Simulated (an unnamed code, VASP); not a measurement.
Ir: VASP beside the unnamed code

INCAR

```
SYSTEM = Ir
PREC     = Accurate       ! precision mode
ENCUT    = 520            ! plane-wave cutoff, eV
EDIFF    = 1E-6           ! SCF threshold, eV
ISMEAR   = 0              ! smearing method
SIGMA    = 0.15           ! smearing width, eV
LREAL    = .False.        ! projectors in reciprocal space
LASPH    = .True.         ! aspherical terms in the spheres
NELM     = 80             ! most SCF steps
ALGO     = Fast           ! electronic algorithm
ISIF     = 2              ! what is computed and relaxed
LWAVE    = .False.        ! write WAVECAR
LCHARG   = .False.        ! write CHGCAR
NBANDS   = 10             ! bands
```

The input KPOINTS:

```
Automatic mesh
0
Gamma
  22 22 22
  0 0 0
```

File POSCAR:

```
Ir
1.0
    0.0000000000      1.9375196552      1.7935619448
    1.9375196552      0.0000000000      1.7935619448
    1.9375196552      1.9375196552      0.0000000000
Ir
1
Direct
    0.0000000000      0.0000000000      0.0000000000
```

Input for the unnamed code:

```yaml
crystal:
  lattice:
    - [0.0, 1.9375196552, 1.7935619448]
    - [1.9375196552, 0.0, 1.7935619448]
    - [1.9375196552, 1.9375196552, 0.0]
  atoms:
    - { symbol: Ir, position: [0.0, 0.0, 0.0] }
basis:
  ecutwfc: 420
kpoints:
  mp_grid: { grid: [22, 22, 22] }
hamiltonian:
  xc: lda
scf:
  occupations: { method: gaussian, width: 0.15 }
output:
  forces: true
  stress: true
  eigenvalues: true
```

Alike in both runs: task single point; functional LDA; k mesh 22 × 22 × 22; occupations gaussian, width 0.15 eV; no spin polarisation.

|  | VASP | unnamed code |
| --- | --- | --- |
| version | VASP 6.6.1 | unnamed code |
| potentials or method | VASP PAW LDA potentials, release 64 (Ir) | scalar-relativistic, plane waves, PAW |
| plane-wave cutoff (eV) | 520 | 420 |
| valence electrons in the cell | 9 | 17 |

```csv
,VASP,unnamed code,unnamed code less VASP
gap on the k mesh at the Fermi level (eV),none,none,-
pressure (GPa),19.1,13.3,-5.81
"traceless stress, the component that is largest in VASP (GPa)",20.40,20.60,+0.201
```

LDA's correlation is that of Perdew and Zunger in VASP and of Perdew and Wang (1992) in the unnamed code. A gap of «none» marks a metal or a gap that the smearing closes. One of these differences is far larger than is usual between the two programs; its cause wasn't traced. VASP's potentials hold 9 valence electrons a cell and the unnamed code's 17, so a difference there can come from the potentials and not from the codes.

Spin-orbit coupling is off throughout.

How long it took:

- unnamed code: 6.7 s of wall time on 1 thread of an AMD EPYC 7R43 (Zen 3), started by `dft run input.yaml --threads 1 --pin off --max-ram 2048MiB --backend cpu --events-out ev --progress --plain --runs-dir out`.

Each run was timed once on a host shared with other jobs, which can slow it. A time includes anything else that the run computed. The unnamed code was a development build. These times show the scale of the cost.
